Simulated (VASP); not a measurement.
# Mg3CO3 in VASP: further runs

The runs below take Mg3CO3 through single point, with PBE.

Program: VASP 6.6.1. These are calculated values, not measurements. Logs are shortened: lines on timing, memory, paths and dates and some standing lists are left out, and cuts for length are marked.

## 1. The cell of the first run

The cell holds a slab with vacuum, 7 atoms: a = 3.009 Å, b = 3.009 Å, c = 23.079 Å, α = 90.00°, β = 90.00°, γ = 120.00°.

## 2. Single point, PBE, collinear spin

Input file INCAR:

```
  PREC = Accurate
  ENCUT = 520
  EDIFF = 1E-6
  ISMEAR = 0
  SIGMA = 0.05
  LREAL = F
  LASPH = T
  NELM = 150
  ALGO = Normal
  ISIF = 2
  LWAVE = F
  LCHARG = F
  ISPIN = 2
  MAGMOM = 0 0 0 0 0 0 2
  LORBIT = 11
  LDIPOL = T
  IDIPOL = 3
  DIPOL = 0.5 0.5 0.334
  GGA = PE
  NBANDS = 27
```

Input file KPOINTS:

```
regular mesh
0
Gamma
  9 9 1
```

Input file POSCAR:

```
Mg3CO3
1.0
    3.0085896345      0.0000000000      0.0000000000
   -1.5042948172      2.6055150530      0.0000000000
    0.0000000000      0.0000000000     23.0789991983
O Mg C
3 3 1
Direct
    0.3333333333      0.6666666667      0.1733177408
    0.0000000000      0.0000000000      0.2797566348
    0.6666666667      0.3333333333      0.3878522578
    0.6666666667      0.3333333333      0.2265371878
    0.3333333333      0.6666666667      0.3281901435
    0.0000000000      0.0000000000      0.4367173425
    0.8888888889     -0.8888888889      0.5060444388
```

Potentials or basis: VASP PAW PBE potentials, release 64 (O, Mg, C).

On the command line:

```bash
$ cat potpaw_PBE.64/O/POTCAR potpaw_PBE.64/Mg/POTCAR potpaw_PBE.64/C/POTCAR > POTCAR
$ mpirun -np 1 vasp_std > vasp.out
```

OUTCAR:

```text
PREC = Accurate
   ENCUT = 520
   EDIFF = 1E-6
   ISMEAR = 0
   LREAL = F
   LASPH = T
   NELM = 150
   ISIF = 2
   ISPIN = 2
   LORBIT = 11
   GGA = PE

 ion  position               nearest neighbor table
   1  0.333  0.667  0.173-   4 2.13   4 2.13   4 2.13
   2  0.000  0.000  0.280-   5 2.07   5 2.07   5 2.07   4 2.13   4 2.13   4 2.13
   3  0.667  0.333  0.388-   6 2.07   6 2.07   6 2.07   5 2.22   5 2.22   5 2.22
   4  0.667  0.333  0.227-   1 2.13   2 2.13   1 2.13   2 2.13   2 2.13   1 2.13   5 2.92   5 2.92
                             5 2.92
   5  0.333  0.667  0.328-   2 2.07   2 2.07   2 2.07   3 2.22   3 2.22   3 2.22   4 2.92   4 2.92
                             4 2.92   6 3.05   6 3.05   6 3.05
   6  0.000  0.000  0.437-   7 1.70   3 2.07   3 2.07   3 2.07   5 3.05   5 3.05   5 3.05
   7  0.889  0.111  0.506-   6 1.70

  LATTYP: Found a hexagonal cell.
 ALAT       =     3.0085896345
 C/A-ratio  =     7.6710359345

  Lattice vectors:

 A1 = (   3.0085896345,   0.0000000000,   0.0000000000)
 A2 = (  -1.5042948172,   2.6055150530,   0.0000000000)
 A3 = (   0.0000000000,   0.0000000000,  23.0789991983)

Analysis of symmetry for initial positions (statically):
=====================================================================
 Subroutine PRICEL returns:
 Original cell was already a primitive cell.

 Routine SETGRP: Setting up the symmetry group for a
 hexagonal supercell.

 Subroutine GETGRP returns: Found  2 space group operations
 (whereof  2 operations were pure point group operations)
 out of a pool of 24 trial point group operations.

The static configuration has the point symmetry C_1h.

Analysis of symmetry for dynamics (positions and initial velocities):
=====================================================================
 Subroutine PRICEL returns:
 Original cell was already a primitive cell.

 Routine SETGRP: Setting up the symmetry group for a
 hexagonal supercell.

 Subroutine GETGRP returns: Found  2 space group operations
 (whereof  2 operations were pure point group operations)
 out of a pool of 24 trial point group operations.

The dynamic configuration has the point symmetry C_1h.

Analysis of structural, dynamic, and magnetic symmetry:
=====================================================================
 Subroutine PRICEL returns:
 Original cell was already a primitive cell.

 Routine SETGRP: Setting up the symmetry group for a
 hexagonal supercell.

 Subroutine GETGRP returns: Found  2 space group operations
 (whereof  2 operations were pure point group operations)
 out of a pool of 24 trial point group operations.

The overall configuration has the point symmetry C_1h.

 Subroutine INISYM returns: Found  2 space group operations
 (whereof  2 operations are pure point group operations),
 and found     1 'primitive' translations

----------------------------------------------------------------------------------------

                                     Primitive cell

  volume of cell :     180.9146

  direct lattice vectors                    reciprocal lattice vectors
     3.008589634  0.000000000  0.000000000     0.332381654  0.191900638  0.000000000
    -1.504294817  2.605515053  0.000000000     0.000000000  0.383801275  0.000000000
     0.000000000  0.000000000 23.078999198     0.000000000  0.000000000  0.043329435

  length of vectors
     3.008589634  3.008589634 23.078999198     0.383801275  0.383801275  0.043329435

  position of ions in fractional coordinates (direct lattice)
     0.333333333  0.666666667  0.173317741
     0.000000000  0.000000000  0.279756635
     0.666666667  0.333333333  0.387852258
     0.666666667  0.333333333  0.226537188
     0.333333333  0.666666667  0.328190144
     0.000000000  0.000000000  0.436717343
     0.888888889  0.111111111  0.506044439

  ion indices of the primitive-cell ions
   primitive index   ion index
                 1           1
                 2           2
                 3           3
                 4           4
                 5           5
                 6           6
                 7           7

----------------------------------------------------------------------------------------

[... 58 lines left out ...]
 SYSTEM =  unknown system
   PREC   = accura    normal or accurate (medium, high low for compatibility)
   ISTART =      0    job   : 0-new  1-cont  2-samecut
   ICHARG =      2    charge: 1-file 2-atom 10-const
   ISPIN  =      2    spin polarized calculation?
   LNONCOLLINEAR =      F non collinear calculations
   LSORBIT =      F    spin-orbit coupling
   LASPH  =      T    aspherical Exc in radial PAW
   ENCUT  =  520.0 eV  38.22 Ry    6.18 a.u.   5.59  5.59 42.91*2*pi/ulx,y,z
   NELM   =    150;   NELMIN=  2; NELMDL= -5     # of ELM steps
   EDIFF  = 0.1E-05   stopping-criterion for ELM
   LREAL  =      F    real-space projection
   EDIFFG = 0.1E-04   stopping-criterion for IOM
   NSW    =      0    number of steps for IOM
   IBRION =     -1    ionic relax: 0-MD 1-quasi-New 2-CG
   NFREE  =      0    steps in history (QN), initial steepest desc. (CG)
   ISIF   =      2    stress and relaxation
   ISYM   =      2    0-nonsym 1-usesym 2-fastsym
   POTIM  = 0.5000    time-step for ionic-motion
   TEBEG  =    0.0;   TEEND  =   0.0 temperature during run
   PSTRESS=    0.0 pullay stress
   NELECT =      28.0000    total number of electrons
   NUPDOWN=      -1.0000    fix difference up-down
   EMIN   =  10.00;   EMAX   =-10.00  energy-range for DOS
   EFERMI =   0.00;   METHOD = LEGACY
   ISMEAR =     0;   SIGMA  =   0.05  broadening in eV -4-tet -1-fermi 0-gaus
   EFERMI_NEDOS =   21; number of points for ismear=-14 and -15
   IALGO  =     38    algorithm
   IMIX   =      4    mixing-type and parameters
     AMIX     =   0.40;   BMIX     =  1.00
     AMIX_MAG =   1.60;   BMIX_MAG =  1.00
  volume/ion in A,a.u.               =      25.84       174.41
  Fermi-wavevector in a.u.,A,eV,Ry     =   0.878961  1.660996 10.511489  0.772573
  Thomas-Fermi vector in A             =   1.999119
   LORBIT       =     11    0 simple, 1 ext, 2 COOP (PROOUT), +10 PAW based schemes
   GGA     = PE    functional components
   LHFCALC =     F    Hartree Fock is set to
   AEXX    =    0.0000 exact exchange contribution
   IVDW    =     0    specifies the selected vdW correction
   LEPSILON=     F    determine dielectric tensor
   LRPA    =     F    only Hartree local field effects (RPA)
 spin polarized calculation
 Gauss-broadening in eV      SIGMA  =   0.05
  energy-cutoff  :      520.00
  volume of cell :      180.91
 maximum number of plane-waves:      4908
   NGX = 11   NGY = 11   NGZ = 85

 dipolmoment           0.000000      0.000000      0.111159 electrons x Angstroem

 number of electron      28.0000003 magnetization       1.2613194

 dipolmoment           0.000000      0.000000     -0.162504 electrons x Angstroem

 Free energy of the ion-electron system (eV)
  ---------------------------------------------------
  ext. energy  EPLUGINS =         0.00000000
  ---------------------------------------------------
  free energy    TOTEN  =       -33.07368233 eV

  energy without entropy =      -33.06703454  energy(sigma->0) =      -33.07035844

 E-fermi :  -3.4674     XC(G=0):  -4.8376

 val. band max:       -3.4879264276   @ k =  -0.3333   0.2222   0.0000
 cond. band min:      -3.4349626564   @ k =   0.2222   0.2222   0.0000
 fundamental gap:      0.0529637713
 Fermi energy:        -3.4674142315

 spin component 1

 k-point     1 :       0.0000    0.0000    0.0000
  band No.  band energies     occupation
      1     -22.6377      1.00000
      2     -21.8802      1.00000
      3     -19.1682      1.00000
      4     -14.4311      1.00000
      5      -9.4004      1.00000
      6      -7.4840      1.00000
[... 685 lines left out ...]
     25       8.3694      0.00000
     26       8.6357      0.00000

 [... further k-points ...]

 spin component 2

 k-point     1 :       0.0000    0.0000    0.0000
  band No.  band energies     occupation
      1     -22.5892      1.00000
      2     -21.8644      1.00000
      3     -19.1627      1.00000
      4     -13.2855      1.00000
      5      -9.2580      1.00000
      6      -7.2850      1.00000
[... 685 lines left out ...]
     25       8.4194      0.00000
     26       8.8975      0.00000

 [... further k-points ...]

 [bands above 26 left out]

------------------------ aborting loop because EDIFF is reached ----------------------------------------

 vacuum level on the upper side and lower side of the slab       (xc-potential included)        -1.775         1.907

  FORCE on cell =-STRESS in cart. coord.  units (eV):
  Direction    XX          YY          ZZ          XY          YZ          ZX
  --------------------------------------------------------------------------------------
  -------------------------------------------------------------------------------------
  Total       -0.0600186     -1.0564184     12.1568302     -0.8629075      2.5010144     -4.3317345
  in kB       -0.5315239     -9.3556294    107.6607549     -7.6418995     22.1489557    -38.3617927
  external PRESSURE =      32.5912005 kB  Pullay stress =       0.0000000 kB

 VOLUME and BASIS-vectors are now :
 -----------------------------------------------------------------------------
  energy-cutoff  :      520.00
  volume of cell :      180.91
      direct lattice vectors                 reciprocal lattice vectors
     3.008589634  0.000000000  0.000000000     0.332381654  0.191900638  0.000000000
    -1.504294817  2.605515053  0.000000000     0.000000000  0.383801275  0.000000000
     0.000000000  0.000000000 23.078999198     0.000000000  0.000000000  0.043329435

 POSITION                                       TOTAL-FORCE (eV/Angst)
 -----------------------------------------------------------------------------------
     -0.00000      1.73701      4.00000         0.000099     -0.000057      1.360508
      0.00000      0.00000      6.45650        -0.000867      0.000501      1.082489
      1.50429      0.86851      8.95124        -0.076169      0.043976     -0.189600
      1.50429      0.86851      5.22825        -0.000004      0.000002     -2.579696
     -0.00000      1.73701      7.57430        -0.000226      0.000131      0.375111
      0.00000      0.00000     10.07900         2.839839     -1.639582     -7.925790
      2.50716      0.28950     11.67900        -2.762672      1.595029      7.876977
 -----------------------------------------------------------------------------------
    total drift:                                0.000401     -0.000231      0.001725

  FREE ENERGIE OF THE ION-ELECTRON SYSTEM (eV)
  ---------------------------------------------------
  free  energy   TOTEN  =       -33.0736823348 eV

  energy  without entropy=      -33.0670345355  energy(sigma->0) =      -33.07035844

 vacuum level on the upper side and lower side of the slab         2.760         6.485

 total charge

# of ion       s       p       d       tot
------------------------------------------
    1        1.594   3.218   0.000   4.812
    2        1.546   3.557   0.000   5.103
    3        1.546   3.524   0.000   5.071
    4        0.150   0.167   0.069   0.385
    5        0.147   0.171   0.074   0.393
    6        0.216   0.252   0.106   0.574
    7        1.021   1.139   0.000   2.160
--------------------------------------------------
tot          6.221  12.028   0.249  18.498

 magnetization (x)

# of ion       s       p       d       tot
------------------------------------------
    1        0.000   0.003   0.000   0.003
    2       -0.000   0.004   0.000   0.004
    3        0.002   0.034   0.000   0.036
    4       -0.000  -0.000   0.000  -0.000
    5       -0.000   0.000   0.000   0.001
    6        0.035   0.040   0.017   0.092
    7        0.047   0.563   0.000   0.611
--------------------------------------------------
tot          0.084   0.644   0.017   0.746
```

It took 23 min on 1 thread of AMD EPYC, shared host; peak memory 0.47 GiB.

What came out:

```
Free energy                                           : -33.0737 eV
Largest force                                         : 8.577 eV/Å
Net moment                                            : 1.26 μB per cell
Site moments                                          : O +0.00, +0.04 (each value once); Mg -0.00, +0.00, +0.09; C +0.61 μB
Valence electrons inside the program's atomic spheres : O 4.81, 5.10, 5.07; Mg 0.39, 0.57 (each value once); C 2.16
```

Forces in eV/Å, atoms in the order of the input:
```
O    0.000  0.000  1.361
O   -0.001  0.001  1.082
O   -0.076  0.044 -0.190
Mg   0.000  0.000 -2.580
Mg   0.000  0.000  0.375
Mg   2.840 -1.640 -7.926
C   -2.763  1.595  7.877
```

## 3. Single point, PBE, collinear spin

Input file INCAR:

```
PREC = Accurate
ENCUT = 520
EDIFF = 1E-6
ISMEAR = 0
SIGMA = 0.05
LREAL = F
LASPH = T
NELM = 150
ALGO = Normal
ISIF = 2
LWAVE = F
LCHARG = F
ISPIN = 2
MAGMOM = 0 0 0 0 0 0 2
LORBIT = 11
LDIPOL = T
IDIPOL = 3
DIPOL = 0.5 0.5 0.344
GGA = PE
NBANDS = 27
```

KPOINTS is that of step 2.

POSCAR: that of step 2 with these lines changed.

```diff
@@ -14,2 +14,2 @@
     0.0000000000      0.0000000000      0.4367173425
-    0.8888888889     -0.8888888889      0.5060444388
+    0.1111111111     -0.1111111111      0.5766714182
```

Potentials or basis: VASP PAW PBE potentials, release 64 (O, Mg, C).

On the command line:

```bash
$ cat potpaw_PBE.64/O/POTCAR potpaw_PBE.64/Mg/POTCAR potpaw_PBE.64/C/POTCAR > POTCAR
$ mpirun -np 1 vasp_std > vasp.out
```

Run time: 7.3 min. Hardware: 1 thread of AMD EPYC 9R45 (Zen 5), shared host; peak memory 0.48 GiB.

Results (log left out):

```yaml
Free_energy: -33.1347 eV
Largest_force: 3.028 eV/Å
Net_moment: 0.77 μB per cell
Site_moments: O -0.01, -0.00, -0.02; Mg +0.00, -0.01 (each value once); C +0.42 μB
Valence_electrons_inside_the_program's_atomic_spheres: O 4.81, 5.10, 5.07; Mg 0.39, 0.40, 0.37; C 1.94
```

Forces in eV/Å, atoms in the order of the input:
```
O    0.000  0.000  1.600
O    0.000  0.000  1.540
O    0.000  0.000  0.278
Mg   0.000  0.000 -3.028
Mg   0.000  0.000 -0.150
Mg   0.011 -0.006  0.739
C   -0.011  0.006 -0.980
```

Levels at points of the mesh, in eV from the Fermi level:
Spin up:
```csv
k point,band 12,band 13,band 14,band 15,band 16,band 17,band 18,band 19
"(0.00, 0.00, 0.00)",-0.83,-0.12,0.42,0.42,2.49,2.49,3.04,4.45
```
Spin down:
```tsv
k point	band 11	band 12	band 13	band 14	band 15	band 16	band 17	band 18
(0.00, 0.00, 0.00)	-2.10	-0.71	0.41	0.41	0.86	3.14	3.18	3.18
```

Caveat: a moment this small can come from the mesh or the smearing.

(Continued in part 2 of 2.)
